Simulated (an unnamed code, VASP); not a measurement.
## One calculation of BN, two programs

The input POSCAR:

```
BN
1.0
    0.0000000000      3.3465304924      2.1985375917
    1.2713490116      0.0000000000      2.1985375917
    1.2713490116      3.3465304924      0.0000000000
B N
1 1
Direct
    0.0001138439      0.0001138439      0.9998861561
    0.6665861461      0.6665861461      0.3334138539
```

The input INCAR.step1:

```
PREC = Accurate
ENCUT = 520
EDIFF = 1E-5
ISMEAR = 0
SIGMA = 0.01
LREAL = F
LASPH = T
NELM = 100
ALGO = Normal
ISIF = 2
LWAVE = T
LCHARG = F
NBANDS = 11
GGA = PE
```

File INCAR.step2:

```
PREC = Accurate
ENCUT = 520
EDIFF = 1E-7
ISMEAR = 0
SIGMA = 0.01
LREAL = F
LASPH = T
NELM = 100
ALGO = Normal
ISIF = 2
LWAVE = F
LCHARG = F
GGA = PE
LHFCALC = T
HFSCREEN = 0.2079
PRECFOCK = Normal
NBANDS = 11
ISTART = 1
```

Contents of KPOINTS:

```
Automatic mesh
0
Gamma
  8 8 8
```

Input for the unnamed code:

```yaml
crystal:
  lattice:
    - [0.0, 3.3465304924, 2.1985375917]
    - [1.2713490116, 0.0, 2.1985375917]
    - [1.2713490116, 3.3465304924, 0.0]
  atoms:
    - { symbol: B, position: [0.0001138439, 0.0001138439, 0.9998861561] }
    - { symbol: "N", position: [0.6665861461, 0.6665861461, 0.3334138539] }
kpoints:
  mp_grid: { grid: [8, 8, 8] }
  band_path:
    path:
      - [0.0, 0.0, 0.0]
      - [0.5, 0.0, 0.5]
      - [1.0, 0.5, 0.5]
      - [0.5, 0.5, 0.0]
      - [0.0, 0.3696802579, 0.3696802579]
      - [1.0, 0.6303197421, 0.6303197421]
      - [0.5, 0.297518017, 0.797518017]
      - [0.5, 0.702481983, 0.202481983]
      - [0.5, 0.5, 0.5]
      - [0.0, 0.3327122321, 0.3327122321]
      - [0.5, 0.361979, -0.138021]
    npoints: 1
hamiltonian:
  xc: hse06
scf:
  occupations: { method: fixed }
  n_extra_bands: 4
output:
  forces: true
  stress: true
  eigenvalues: true
  write_density: true
  write_potential: true
  elf: true
  volumetric_format: npy
```

Change from the starting cell: hydrostatic strain +1.6%.

Alike in both runs: task single point; functional HSE06; k mesh 8 × 8 × 8; no spin polarisation.

|  | VASP | unnamed code |
| --- | --- | --- |
| version | VASP 6.6.1 | unnamed code |
| potentials or method | VASP PAW PBE potentials, release 64 (B, N) | plane waves, PAW |
| plane-wave cutoff (eV) | 520 | 420 |
| occupations | gaussian, width 0.01 eV | fixed |
| valence electrons in the cell | 8 | 8 |

|  | VASP | unnamed code | unnamed code less VASP |
| --- | --- | --- | --- |
| gap on the k mesh at the Fermi level (eV) | 4.68 | 4.69 | +0.009 |
| pressure (GPa) | -11.5 | -11.7 | -0.20 |
| traceless stress, the component that is largest in VASP (GPa) | 13.87 | 14.21 | +0.349 |

The unnamed code's warnings: stress exchange threshold loose, stress scf threshold loose.

Cost of the runs:

|  | unnamed code | VASP |
| --- | --- | --- |
| wall time | 52 s | not given |
| run on | 4 threads | 1 core |
| processor | Arm Neoverse N1 | virtual AMD Turin |
| launch command | `dft run input.yaml --threads 4 --pin off --max-ram 3686MiB --backend cpu --events-out ev --progress --plain --runs-dir out` | `mpirun -np 1 vasp_std > vasp.out` |

Each run was timed once on a host shared with other jobs, which can slow it. A time includes anything else that the run computed. The unnamed code was a development build.
